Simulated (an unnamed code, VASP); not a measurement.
## Two plane-wave programs on Sn2F

Contents of INCAR:

```
SYSTEM = Sn2F
PREC     = Accurate       ! precision mode
ENCUT    = 520            ! plane-wave cutoff, eV
EDIFF    = 1E-6           ! SCF threshold, eV
ISMEAR   = 0              ! smearing method
SIGMA    = 0.1            ! smearing width, eV
LREAL    = .False.        ! projectors in reciprocal space
LASPH    = .True.         ! aspherical terms in the spheres
NELM     = 100            ! most SCF steps
ALGO     = Normal         ! electronic algorithm
ISIF     = 2              ! what is computed and relaxed
LWAVE    = .False.        ! write WAVECAR
LCHARG   = .False.        ! write CHGCAR
GGA      = PE             ! functional
NBANDS   = 44             ! bands
```

Contents of KPOINTS:

```
regular mesh
0
Gamma
  4 4 6
  0 0 0
```

POSCAR

```
Sn2F
1.0
    5.7330303459      0.0000000000      0.0000000000
    0.0000000000      5.9075937699      0.0000000000
    0.0000000000      0.0000000000      3.8587704252
Sn F
4 2
Direct
    0.2250000000      0.8250000000      0.5000000000
    0.7250000000      0.6750000000      0.0000000000
    0.7750000000      0.1750000000      0.5000000000
    0.2750000000      0.3250000000      0.0000000000
    0.5000000000      0.5000000000      0.5000000000
    0.0000000000      0.0000000000      0.0000000000
```

Input for the unnamed code:

```yaml
crystal:
  lattice:
    - [5.7330303459, 0.0, 0.0]
    - [0.0, 5.9075937699, 0.0]
    - [0.0, 0.0, 3.8587704252]
  atoms:
    - { symbol: Sn, position: [0.225, 0.825, 0.5] }
    - { symbol: Sn, position: [0.725, 0.675, 0.0] }
    - { symbol: Sn, position: [0.775, 0.175, 0.5] }
    - { symbol: Sn, position: [0.275, 0.325, 0.0] }
    - { symbol: F, position: [0.5, 0.5, 0.5] }
    - { symbol: F, position: [0.0, 0.0, 0.0] }
basis:
  ecutwfc: 420
kpoints:
  mp_grid: { grid: [4, 4, 6] }
hamiltonian:
  xc: pbe
scf:
  occupations: { method: gaussian, width: 0.1 }
  lower_state_search: "off"
output:
  forces: true
  stress: true
  eigenvalues: true
```

Alike in both runs: task single point; functional PBE; k mesh 4 × 4 × 6; occupations gaussian, width 0.1 eV; no spin polarisation.

|  | VASP | unnamed code |
| --- | --- | --- |
| version | VASP 6.6.1 | unnamed code |
| potentials or method | VASP PAW PBE potentials, release 64 (Sn_d, F) | scalar-relativistic, plane waves, PAW |
| plane-wave cutoff (eV) | 520 | 420 |
| valence electrons in the cell | 70 | 70 |

VASP gave:

| Item | Value |
| --- | --- |
| gap on the k mesh at the Fermi level (eV) | none |
| pressure (GPa) | 5.3 |
| traceless stress, the component that is largest in VASP (GPa) | -0.66 |
| rms of the force components (eV/Å) | 0.199 |

Problem. Estimate the unnamed code's values.

Solution. gap on the k mesh at the Fermi level (eV): none; pressure (GPa): 5.4; traceless stress, the component that is largest in VASP (GPa): -0.65; rms of the force components (eV/Å): 0.199.

Atom by atom the forces differ by 0.001 eV/Å (rms over components). A gap of «none» marks a metal or a gap that the smearing closes.

Run times:

|  | unnamed code | VASP |
| --- | --- | --- |
| wall time | 5.3 s | not given |
| run on | 1 thread | 1 core |
| processor | Intel Xeon 6975P-C (Granite Rapids) | AMD EPYC 9R45 (Zen 5) |
| launch command | `dft run input.yaml --threads 1 --pin off --max-ram 2560MiB --backend cpu --events-out ev --progress --plain --runs-dir out` | `mpirun -np 1 vasp_std > vasp.out` |

Each run was timed once on a shared host, so it is rough. A run may also have computed things that aren't shown. The unnamed code was a development build.
